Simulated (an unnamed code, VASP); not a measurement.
# BaTiO3: VASP beside the unnamed code

```
Ba Ti O
1.0
     3.99410    0.00000    0.00000
     0.00000    3.99410    0.00000
     0.00000    0.00000    3.93419
Ba Ti O
1 1 3
Direct
  0.00000 0.00000 0.00000
  0.50000 0.50000 0.50000
  0.50000 0.50000 0.00000
  0.50000 0.00000 0.50000
  0.00000 0.50000 0.50000
```

Change from the starting cell: uniaxial_z strain -1.5%.

Alike in both runs: task single point; functional PBE; k mesh 6 × 6 × 6; occupations fermi-dirac, width 0.02 eV; no spin polarisation.

|  | VASP | unnamed code |
| --- | --- | --- |
| version | VASP 6.6.1 | unnamed code |
| potentials or method | VASP PAW PBE potentials, release 64 (Ba_sv, Ti_sv, O_h) | plane waves, PAW |
| plane-wave cutoff (eV) | 1340 | 420 |
| valence electrons in the cell | 40 | 40 |

VASP gave:

| Property | Result |
| --- | --- |
| gap on the k mesh at the Fermi level (eV) | 1.76 |
| pressure (GPa) | 7.8 |
| traceless stress, the component that is largest in VASP (GPa) | 2.23 |

Which values does the unnamed code return?

gap on the k mesh at the Fermi level (eV): 1.82; pressure (GPa): 6.0; traceless stress, the component that is largest in VASP (GPa): 2.16.

Spin-orbit coupling is off throughout.

Time and hardware:

- unnamed code: 5.3 s of wall time on 4 threads of an Intel Xeon at 2.5 GHz (Skylake/Cascade Lake), started by `dft run input.yaml --threads 4 --pin off --max-ram 4608MiB --backend cpu --events-out ev --progress --plain --runs-dir out`.

Each run was timed once on a shared host, so it is rough. A run may also have computed things that aren't shown. The unnamed code was a development build.
